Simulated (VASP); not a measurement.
Wanted: the native input for a VASP 6.6.1 run.

```
Task                   : relaxation of cell and atoms
Functional             : PBE
Potentials or basis    : VASP PAW PBE potentials, release 64 (Ge_d, Sb, Te)
Cutoff                 : 600 eV
k mesh                 : 2 × 2 × 6
Occupations            : gaussian, width 0.1 eV
Spin                   : no spin polarisation
Dipole correction      : no
Further INCAR settings : ALGO = Normal; EDIFF = 1e-07; IBRION = 2; EDIFFG = -0.04; NSW = 90; ISIF = 3
```

The structure of Ge2Sb2Te lies in POSCAR:

```
Ge2Sb2Te
1.0
    8.2380564236      0.0000000000      0.0000000000
    0.0000000000      8.2380564236      0.0000000000
    0.0000000000      0.0000000000      3.6710353315
Ge Sb Te
4 4 2
Direct
    0.3514007898      0.1485992102      0.0000000000
    0.1485992102      0.6485992102      0.0000000000
    0.8514007898      0.3514007898      0.0000000000
    0.6485992102      0.8514007898      0.0000000000
    0.6454800378      0.1454800378      0.5000000000
    0.3545199622      0.8545199622      0.5000000000
    0.8545199622      0.6454800378      0.5000000000
    0.1454800378      0.3545199622      0.5000000000
    0.5000000000      0.5000000000      0.0000000000
    0.0000000000      0.0000000000      0.0000000000
```

The cell was generated, and may not be a known phase.

One way to write it, as run:

INCAR

```
  PREC = Accurate
  ENCUT = 600
  EDIFF = 1E-7
  ISMEAR = 0
  SIGMA = 0.1
  LREAL = False
  LASPH = True
  NELM = 60
  ALGO = Normal
  ISIF = 3
  LWAVE = False
  LCHARG = False
  GGA = PE
  IBRION = 2
  NSW = 90
  EDIFFG = -0.04
```

KPOINTS

```
Automatic mesh
0
Gamma
  2 2 6
```

Potentials or basis: VASP PAW PBE potentials, release 64 (Ge_d, Sb, Te).

Launch:

```sh
$ cat potpaw_PBE.64/Ge_d/POTCAR potpaw_PBE.64/Sb/POTCAR potpaw_PBE.64/Te/POTCAR > POTCAR
$ mpirun -np 1 vasp_std > vasp.out
```

Results of the run:

```
Relaxed volume                        : 24.64 Å³/atom
Relaxed cell                          : a = 8.240 Å, b = 8.240 Å, c = 3.629 Å, α = 90.00°, β = 90.00°, γ = 90.00°
Space group after relaxing (to 0.1 Å) : P4/mbm (No. 127)
Energy gained by relaxing             : 6.9 meV/atom
Ionic steps                           : 7
Pressure after relaxing               : 0.1 GPa
Largest force after relaxing          : 0.013 eV/Å
Band gap on the k mesh                : zero (bands 44 and 45 overlap by 1.76 eV)
```

Caveat: the k points lie up to 0.38 Å⁻¹ apart in the final cell, too coarse for converged energies and pressures of a metal; spin-orbit coupling is left out, which moves the levels of the heavy elements.

Run time: 43 min on 1 thread of Intel Xeon 8259CL, with other jobs on the host, peak memory 0.51 GiB.
